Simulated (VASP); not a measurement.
# HfTi3N4 (P4/mmm) in VASP: single point with PBE

Aim: the single point of HfTi3N4 with PBE.

Everything below comes from runs of VASP 6.6.1. Logs are shortened: lines on timing, memory, paths and dates and some standing lists are left out, and cuts for length are marked.

## 1. The cell of the first run

The structure is tetragonal, space group P4/mmm (No. 123). The conventional cell has a = 3.074 Å, b = 3.074 Å, c = 8.676 Å, α = 90.00°, β = 90.00°, γ = 90.00°. Within 2.9 Å of Hf (site symmetry 4/mmm) lie 6 N at 2.17 to 2.22 Å. Within 2.7 Å of Ti (site symmetry 4mm) lie 6 N at 2.05 to 2.29 Å. Within 2.8 Å of Ti (site symmetry 4/mmm) lie 6 N at 2.12 to 2.17 Å. Within 2.8 Å of N (site symmetry 4mm) lie 5 Ti at 2.12 to 2.17 Å and 1 Hf at 2.22 Å. N (site symmetry 4/mmm) has 6 Ti at 2.05 to 2.17 Å within 2.7 Å. Within 2.9 Å of N (site symmetry 4/mmm) lie 4 Hf at 2.17 Å and 2 Ti at 2.29 Å.

## 2. Single point, PBE

Contents of POSCAR:

```
HfTi3N4
1.0
    3.0737782918      0.0000000000      0.0000000000
    0.0000000000      3.0737782918      0.0000000000
    0.0000000000      0.0000000000      8.6756982119
Hf Ti N
1 3 4
Direct
    0.0000000000      0.0000000000      0.0000000000
    0.5000000000      0.5000000000      0.2637363008
    0.0000000000      0.0000000000      0.5000000000
    0.5000000000      0.5000000000      0.7362636992
    0.0000000000      0.0000000000      0.2557942003
    0.5000000000      0.5000000000      0.5000000000
    0.0000000000      0.0000000000      0.7442057997
    0.5000000000      0.5000000000      0.0000000000
```

Contents of INCAR.step1:

```
PREC     = Accurate       # precision mode
ENCUT    = 520            # plane-wave cutoff, eV
EDIFF    = 1E-6           # SCF threshold, eV
ISMEAR   = 0              # smearing method
SIGMA    = 0.1            # smearing width, eV
LREAL    = F              # projectors in reciprocal space
LASPH    = T              # aspherical terms in the spheres
NELM     = 60             # most SCF steps
ALGO     = Normal         # electronic algorithm
ISIF     = 2              # what is computed and relaxed
LWAVE    = F              # write WAVECAR
LCHARG   = T              # write CHGCAR
LMAXMIX  = 4              # l up to which the mixer works
GGA      = PE             # functional
NBANDS   = 43             # bands
```

Contents of KPOINTS.step1:

```
regular mesh
0
Gamma
  12 12 6
```

Contents of INCAR.step2:

```
PREC     = Accurate       # precision mode
ENCUT    = 520            # plane-wave cutoff, eV
EDIFF    = 1E-6           # SCF threshold, eV
ISMEAR   = -5             # smearing method
SIGMA    = 0.1            # smearing width, eV
LREAL    = F              # projectors in reciprocal space
LASPH    = T              # aspherical terms in the spheres
NELM     = 60             # most SCF steps
ALGO     = Normal         # electronic algorithm
ISIF     = 2              # what is computed and relaxed
LWAVE    = F              # write WAVECAR
LCHARG   = F              # write CHGCAR
LMAXMIX  = 4              # l up to which the mixer works
GGA      = PE             # functional
LORBIT   = 10             # projections on sites
NBANDS   = 43             # bands
NEDOS    = 1001           # points of the DOS
ICHARG   = 11             # starting density
```

Contents of KPOINTS.step2:

```
regular mesh
0
Gamma
  18 18 9
```

Potentials or basis: VASP PAW PBE potentials, release 64 (Hf_pv, Ti_sv, N).

Run with:

```
$ cat potpaw_PBE.64/Hf_pv/POTCAR potpaw_PBE.64/Ti_sv/POTCAR potpaw_PBE.64/N/POTCAR > POTCAR
$ cp INCAR.step1 INCAR
$ cp KPOINTS.step1 KPOINTS
$ mpirun -np 1 vasp_std > vasp.out
$ cp INCAR.step2 INCAR
$ cp KPOINTS.step2 KPOINTS
$ mpirun -np 1 vasp_std > vasp.out
```

OUTCAR:

```text
PREC = Accurate
   ENCUT = 520
   EDIFF = 1E-6
   ISMEAR = -5
   LREAL = F
   LASPH = T
   NELM = 60
   ISIF = 2
   GGA = PE
   LORBIT = 10
   ICHARG = 11

 ion  position               nearest neighbor table
   1  0.000  0.000  0.000-   8 2.17   8 2.17   8 2.17   8 2.17   5 2.22   7 2.22   4 3.16   4 3.16
                             2 3.16   4 3.16   2 3.16   2 3.16   4 3.16   2 3.16
   2  0.500  0.500  0.264-   6 2.05   5 2.17   5 2.17   5 2.17   5 2.17   8 2.29   1 3.16   1 3.16
                             1 3.16   1 3.16
   3  0.000  0.000  0.500-   5 2.12   7 2.12   6 2.17   6 2.17   6 2.17   6 2.17
   4  0.500  0.500  0.736-   6 2.05   7 2.17   7 2.17   7 2.17   7 2.17   8 2.29   1 3.16   1 3.16
                             1 3.16   1 3.16
   5  0.000  0.000  0.256-   3 2.12   2 2.17   2 2.17   2 2.17   2 2.17   1 2.22
   6  0.500  0.500  0.500-   2 2.05   4 2.05   3 2.17   3 2.17   3 2.17   3 2.17
   7  0.000  0.000  0.744-   3 2.12   4 2.17   4 2.17   4 2.17   4 2.17   1 2.22
   8  0.500  0.500  0.000-   1 2.17   1 2.17   1 2.17   1 2.17   4 2.29   2 2.29

  LATTYP: Found a simple tetragonal cell.
 ALAT       =     3.0737782918
 C/A-ratio  =     2.8224866559

  Lattice vectors:

 A1 = (   3.0737782918,   0.0000000000,   0.0000000000)
 A2 = (   0.0000000000,   3.0737782918,   0.0000000000)
 A3 = (   0.0000000000,   0.0000000000,   8.6756982119)

Analysis of symmetry for initial positions (statically):
=====================================================================
 Subroutine PRICEL returns:
 Original cell was already a primitive cell.

 Routine SETGRP: Setting up the symmetry group for a
 simple tetragonal supercell.

 Subroutine GETGRP returns: Found 16 space group operations
 (whereof 16 operations were pure point group operations)
 out of a pool of 16 trial point group operations.

The static configuration has the point symmetry D_4h.

Analysis of symmetry for dynamics (positions and initial velocities):
=====================================================================
 Subroutine PRICEL returns:
 Original cell was already a primitive cell.

 Routine SETGRP: Setting up the symmetry group for a
 simple tetragonal supercell.

 Subroutine GETGRP returns: Found 16 space group operations
 (whereof 16 operations were pure point group operations)
 out of a pool of 16 trial point group operations.

The dynamic configuration has the point symmetry D_4h.

 Subroutine INISYM returns: Found 16 space group operations
 (whereof 16 operations are pure point group operations),
 and found     1 'primitive' translations

----------------------------------------------------------------------------------------

                                     Primitive cell

  volume of cell :      81.9690

  direct lattice vectors                    reciprocal lattice vectors
     3.073778292  0.000000000  0.000000000     0.325332508  0.000000000  0.000000000
     0.000000000  3.073778292  0.000000000     0.000000000  0.325332508  0.000000000
     0.000000000  0.000000000  8.675698212     0.000000000  0.000000000  0.115264498

  length of vectors
     3.073778292  3.073778292  8.675698212     0.325332508  0.325332508  0.115264498

  position of ions in fractional coordinates (direct lattice)
     0.000000000  0.000000000  0.000000000
     0.500000000  0.500000000  0.263736301
     0.000000000  0.000000000  0.500000000
     0.500000000  0.500000000  0.736263699
     0.000000000  0.000000000  0.255794200
     0.500000000  0.500000000  0.500000000
     0.000000000  0.000000000  0.744205800
     0.500000000  0.500000000  0.000000000

  ion indices of the primitive-cell ions
   primitive index   ion index
                 1           1
                 2           2
                 3           3
                 4           4
                 5           5
                 6           6
                 7           7
                 8           8

----------------------------------------------------------------------------------------

 KPOINTS: regular mesh

Automatic generation of k-mesh.
 Grid dimensions read from file:
 generate k-points for:   18   18    9

 Generating k-lattice:

  Cartesian coordinates                     Fractional coordinates (reciprocal lattice)
     0.018074028  0.000000000  0.000000000     0.055555556  0.000000000  0.000000000
     0.000000000  0.018074028  0.000000000     0.000000000  0.055555556  0.000000000
     0.000000000  0.000000000  0.012807166     0.000000000  0.000000000  0.111111111

  Length of vectors
     0.018074028  0.018074028  0.012807166

  Shift w.r.t. Gamma in fractional coordinates (k-lattice)
     0.000000000  0.000000000  0.000000000

 TETIRR: Found   4383 inequivalent tetrahedra from    17496

 Subroutine IBZKPT returns following result:
 ===========================================

 Found    275 irreducible k-points:

 Following reciprocal coordinates:
            Coordinates               Weight
  0.000000  0.000000  0.000000      1.000000
  0.055556  0.000000  0.000000      4.000000
  0.111111  0.000000  0.000000      4.000000
  0.166667  0.000000  0.000000      4.000000
  0.222222  0.000000  0.000000      4.000000
  0.277778  0.000000  0.000000      4.000000
[... 16 lines left out ...]
  0.277778  0.111111  0.000000      8.000000
  0.333333  0.111111  0.000000      8.000000
 [... further k-points ...]
   k-points           NKPTS =    275   k-points in BZ     NKDIM =    275   number of bands    NBANDS=     43
   number of dos      NEDOS =   1001   number of ions     NIONS =      8
   total plane-waves  NPLWV =  40320
   dimension x,y,z NGX =    24 NGY =   24 NGZ =   70
   dimension x,y,z NGXF=    48 NGYF=   48 NGZF=  140
   ions per type =               1   3   4
   NGX,Y,Z   is equivalent  to a cutoff of  12.98, 12.98, 13.41 a.u.
   NGXF,Y,Z  is equivalent  to a cutoff of  25.96, 25.96, 26.83 a.u.
 SYSTEM =  unknown system
   PREC   = accura    normal or accurate (medium, high low for compatibility)
   ISTART =      0    job   : 0-new  1-cont  2-samecut
   ICHARG =     11    charge: 1-file 2-atom 10-const
   ISPIN  =      1    spin polarized calculation?
   LNONCOLLINEAR =      F non collinear calculations
   LSORBIT =      F    spin-orbit coupling
   LASPH  =      T    aspherical Exc in radial PAW
   ENCUT  =  520.0 eV  38.22 Ry    6.18 a.u.   5.72  5.72 16.13*2*pi/ulx,y,z
   NELM   =     60;   NELMIN=  2; NELMDL=  0     # of ELM steps
   EDIFF  = 0.1E-05   stopping-criterion for ELM
   LREAL  =      F    real-space projection
   EDIFFG = 0.1E-04   stopping-criterion for IOM
   NSW    =      0    number of steps for IOM
   IBRION =     -1    ionic relax: 0-MD 1-quasi-New 2-CG
   NFREE  =      0    steps in history (QN), initial steepest desc. (CG)
   ISIF   =      2    stress and relaxation
   ISYM   =      2    0-nonsym 1-usesym 2-fastsym
   POTIM  = 0.5000    time-step for ionic-motion
   TEBEG  =    0.0;   TEEND  =   0.0 temperature during run
   PSTRESS=    0.0 pullay stress
   NELECT =      66.0000    total number of electrons
   NUPDOWN=      -1.0000    fix difference up-down
   EMIN   =  10.00;   EMAX   =-10.00  energy-range for DOS
   EFERMI =   0.00;   METHOD = LEGACY
   ISMEAR =    -5;   SIGMA  =   0.10  broadening in eV -4-tet -1-fermi 0-gaus
   EFERMI_NEDOS =   21; number of points for ismear=-14 and -15
   IALGO  =     38    algorithm
   IMIX   =      4    mixing-type and parameters
     AMIX     =   0.40;   BMIX     =  1.00
     AMIX_MAG =   1.60;   BMIX_MAG =  1.00
  volume/ion in A,a.u.               =      10.25        69.14
  Fermi-wavevector in a.u.,A,eV,Ry     =   1.523022  2.878095 31.560038  2.319597
  Thomas-Fermi vector in A             =   2.631522
   LORBIT       =     10    0 simple, 1 ext, 2 COOP (PROOUT), +10 PAW based schemes
   GGA     = PE    functional components
   LHFCALC =     F    Hartree Fock is set to
   AEXX    =    0.0000 exact exchange contribution
   IVDW    =     0    specifies the selected vdW correction
   LEPSILON=     F    determine dielectric tensor
   LRPA    =     F    only Hartree local field effects (RPA)
 non-spin polarized calculation
 Fermi weights with tetrahedron method with Bloechl corrections
  energy-cutoff  :      520.00
  volume of cell :       81.97
 maximum number of plane-waves:      2232
 NGX is ok and might be reduce to    24

 number of electron      66.0000020 magnetization

 Free energy of the ion-electron system (eV)
  ---------------------------------------------------
  ext. energy  EPLUGINS =         0.00000000
  ---------------------------------------------------
  free energy    TOTEN  =       -80.51309471 eV

  energy without entropy =      -80.51309471  energy(sigma->0) =      -80.51309471

 E-fermi :  10.2845     XC(G=0): -12.8103

 val. band max:       10.3462820313   @ k =   0.2222   0.0000   0.3333
 cond. band min:      10.2187219458   @ k =   0.4444   0.2222   0.4444
 fundamental gap:     -0.1275600855
 Fermi energy:        10.2845347458

 k-point     1 :       0.0000    0.0000    0.0000
  band No.  band energies     occupation
      1     -47.6250      2.00000
      2     -47.6016      2.00000
      3     -47.5084      2.00000
      4     -24.0408      2.00000
      5     -23.9264      2.00000
      6     -23.8334      2.00000
[... 35 lines left out ...]
     42      11.9425      0.00000
     43      11.9491      0.00000
[... 1017 lines left out ...]
      3     -47.5047      2.00000
      4     -24.0919      2.00000
      5     -24.0690      2.00000
      6     -23.9742      2.00000
[... 35 lines left out ...]
     42      12.8368      0.00000
     43      13.3133      0.00000

 [... further k-points ...]

------------------------ aborting loop because EDIFF is reached ----------------------------------------

  FORCE on cell =-STRESS in cart. coord.  units (eV):
  Direction    XX          YY          ZZ          XY          YZ          ZX
  --------------------------------------------------------------------------------------
  -------------------------------------------------------------------------------------
  Total        0.0071743      0.0071743     -0.2687285      0.0000000     -0.0000000      0.0000000
  in kB        0.1402298      0.1402298     -5.2526061      0.0000000     -0.0000000      0.0000000
  external PRESSURE =      -1.6573822 kB  Pullay stress =       0.0000000 kB

 VOLUME and BASIS-vectors are now :
 -----------------------------------------------------------------------------
  energy-cutoff  :      520.00
  volume of cell :       81.97
      direct lattice vectors                 reciprocal lattice vectors
     3.073778292  0.000000000  0.000000000     0.325332508  0.000000000  0.000000000
     0.000000000  3.073778292  0.000000000     0.000000000  0.325332508  0.000000000
     0.000000000  0.000000000  8.675698212     0.000000000  0.000000000  0.115264498

 POSITION                                       TOTAL-FORCE (eV/Angst)
 -----------------------------------------------------------------------------------
      0.00000      0.00000      0.00000         0.000000      0.000000      0.000000
      1.53689      1.53689      2.28810         0.000000      0.000000      0.037085
      0.00000      0.00000      4.33785         0.000000      0.000000      0.000000
      1.53689      1.53689      6.38760        -0.000000     -0.000000     -0.037085
      0.00000      0.00000      2.21919         0.000000      0.000000     -0.083976
      1.53689      1.53689      4.33785         0.000000      0.000000      0.000000
      0.00000      0.00000      6.45650         0.000000      0.000000      0.083976
      1.53689      1.53689      0.00000         0.000000      0.000000      0.000000
 -----------------------------------------------------------------------------------
    total drift:                                0.000000     -0.000000     -0.000000

  FREE ENERGIE OF THE ION-ELECTRON SYSTEM (eV)
  ---------------------------------------------------
  free  energy   TOTEN  =       -80.5130947088 eV

  energy  without entropy=      -80.5130947088  energy(sigma->0) =      -80.51309471

 total charge

# of ion       s       p       d       tot
------------------------------------------
    1        0.324   6.695   1.789   8.807
    2        2.171   6.196   1.947  10.314
    3        2.172   6.204   1.964  10.340
    4        2.171   6.196   1.947  10.314
    5        1.241   2.486   0.000   3.727
    6        1.246   2.494   0.000   3.740
    7        1.241   2.486   0.000   3.727
    8        1.244   2.538   0.000   3.782
--------------------------------------------------
tot         11.810  35.294   7.647  54.752
```

It took 7 min on 1 thread of Intel Xeon 6975P-C (Granite Rapids), shared host; peak memory 0.8 GiB.

What came out:

```
Valence electrons inside the program's atomic spheres : Hf 8.81; Ti 10.31, 10.34 (each value once); N 3.73, 3.74, 3.78 (each value once)
```

Caveat: spin-orbit coupling is left out, which moves the levels of the heavy elements.
